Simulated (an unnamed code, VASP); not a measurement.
## One calculation of CdO, two programs

```
Cd O
1.0
     0.00000    2.34950    2.34950
     2.34950    0.00000    2.34950
     2.34950    2.34950    0.00000
Cd O
1 1
Direct
  0.00000 0.00000 0.00000
  0.50000 0.50000 0.50000
```

Alike in both runs: task single point; functional PBE; k mesh 4 × 4 × 4; occupations fermi-dirac, width 0.04 eV; no spin polarisation.

|  | VASP | unnamed code |
| --- | --- | --- |
| version | VASP 6.6.1 | unnamed code |
| potentials or method | VASP PAW PBE potentials, release 64 (Cd, O), cutoff 600 eV | all-electron LAPW, scalar-relativistic |

```tsv
	VASP	unnamed code	unnamed code less VASP
gap on the k mesh at the Fermi level (eV)	none	none	-
pressure (GPa)	7.7	6.4	-1.25
```

A gap of «none» marks a metal or a gap that the smearing closes. The unnamed code ran all-electron here, and VASP with PAW potentials.

The k mesh is coarse, so the values compare programs but aren't converged.

Run times:

|  | VASP | unnamed code |
| --- | --- | --- |
| wall time | not given | 1.3 s |
| run on | 1 core | 1 thread |
| processor | AMD EPYC 9R14 (Zen 4) | Intel Xeon 6975P-C (Granite Rapids) |
| launch command | `mpirun -np 1 vasp_std > vasp.out` | `dft run input.yaml --threads 1 --pin off --max-ram 2560MiB --backend cpu --events-out ev --progress --plain --runs-dir out` |

Each time is that of a single run on a shared host, so it is rough. A run may also have computed things that aren't shown. The unnamed code was a development build. These times show the scale of the cost.
